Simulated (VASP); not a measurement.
Here is a VASP 6.6.1 calculation.

The input INCAR:

```
  ALGO = Normal
  EDIFF = 1E-6
  ENCUT = 400
  GGA = PE
  GGA_COMPAT = False
  ISIF = 2
  ISMEAR = -1
  ISYM = 0
  LASPH = True
  LCHARG = False
  LREAL = False
  LWAVE = False
  NBANDS = 116
  NELM = 120
  PREC = Accurate
  SIGMA = 0.1896
```

File KPOINTS:

```
Automatic mesh
0
Gamma
  1 1 1
  0.25 0.25 0.25
```

Contents of POSCAR:

```
ZrS
1.0
    7.6930880000     -0.0850630000     -0.3074120000
   -0.0850630000      7.6197310000      0.0703990000
   -0.3074120000      0.0703990000      7.2556670000
Zr S
11 11
Direct
    0.8095540983      0.2174869670      0.6567694989
    0.1586159898      0.7328035182      0.4026430408
    0.5149544379      0.8621201500      0.5681179659
    0.1333180401      0.8401070359      0.8229066839
    0.7006425624      0.0408580313      0.1141997789
    1.0196019989      0.3356075670      0.2908283212
    0.5057580807      0.6710261914      1.0753025918
    0.2091567602      0.3926473733     -0.0903686297
    0.6773135747      0.5743479302      0.4854272944
    0.8676778642      0.5033467580      0.8988392768
    0.3919669859      0.2267486602      0.6117997802
   -0.0176070285      0.5211289318      0.6213869011
    0.3322695943      0.4201023247      0.2344087562
    0.3692176725      0.5740485289      0.6308952024
    0.8513208905      0.7989175563      0.3077179893
    0.4045591055     -0.0317267196      0.8749709507
    0.5993899403      0.3492258343      0.9123565774
    0.7781253533      0.8610919223      0.7873529837
    0.0175426019      1.1140392193      0.0556265274
    0.5930618286      0.2102316904      0.4020041468
    0.3783292877      0.9293530902      0.2799368321
    0.0323328952      1.0334017370      0.4933462452
```

Potentials or basis: VASP PAW PBE potentials, release 64 (Zr_sv, S).

Launch:

```sh
$ cat potpaw_PBE.64/Zr_sv/POTCAR potpaw_PBE.64/S/POTCAR > POTCAR
$ mpirun -np 1 vasp_std > vasp.out
```

Q: What does it give for the largest force?

A: 5.434 eV/Å.

Q: Predict the pressure.

A: 6.3 GPa.

Stress tensor (GPa, compression positive):
```
9.93 1.44 1.67
1.44 2.34 1.70
1.67 1.70 6.54
```

Caveat: the k points lie up to 0.87 Å⁻¹ apart, too coarse for converged energies, forces and pressures; the atoms stand as in a frame of molecular dynamics.

Run time: the PBE single point behind this (22 atoms in its input) needed 85 s of wall time on one MPI rank of Intel Xeon 8481C. The host was shared with other jobs, which can slow a run.
